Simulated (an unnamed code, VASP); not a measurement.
# Al2Cu in VASP and in the unnamed code

```xyz
6
Lattice="-3.0262 3.0262 2.5145 3.0262 -3.0262 2.5145 3.0262 3.0262 -2.5145" Properties=species:S:1:pos:R:3 pbc="T T T"
Al    3.9868    0.9606    0.0000
Al    2.0655    0.9606    2.5145
Al   -0.9606    2.0655    2.5145
Al    0.9606    2.0655    0.0000
Cu    0.0000    0.0000    3.7717
Cu    0.0000    0.0000    1.2572
```

Alike in both runs: task single point; functional PBE; k mesh 10 × 10 × 10; occupations gaussian, width 0.15 eV; no spin polarisation.

```csv
,VASP,unnamed code
version,VASP 6.6.1,unnamed code
potentials or method,"VASP PAW PBE potentials, release 64 (Al, Cu)","scalar-relativistic, plane waves, PAW"
plane-wave cutoff (eV),520,520
valence electrons in the cell,34,50
```

|  | VASP | unnamed code | unnamed code less VASP |
| --- | --- | --- | --- |
| gap on the k mesh at the Fermi level (eV) | none | none | - |
| pressure (GPa) | -2.5 | -2.7 | -0.15 |
| traceless stress, the component that is largest in VASP (GPa) | -2.08 | -2.13 | -0.046 |
| rms of the force components (eV/Å) | 0.037 | 0.038 | +0.0014 |

Atom by atom the forces differ by 0.001 eV/Å (rms over components). A gap of «none» marks a metal or a gap that the smearing closes. VASP's potentials hold 34 valence electrons a cell and the unnamed code's 50, so a difference there can come from the potentials and not from the codes.

Cost of the runs:

- unnamed code: 3.7 s of wall time on 4 threads of an Intel Xeon 6975P-C (Granite Rapids), started by `dft run input.yaml --threads 4 --pin off --max-ram 8192MiB --backend cpu --events-out ev --progress --plain --runs-dir out`.

Each time is that of a single run on a host shared with other jobs, which can slow it. A time includes anything else that the run computed. The unnamed code was a development build.
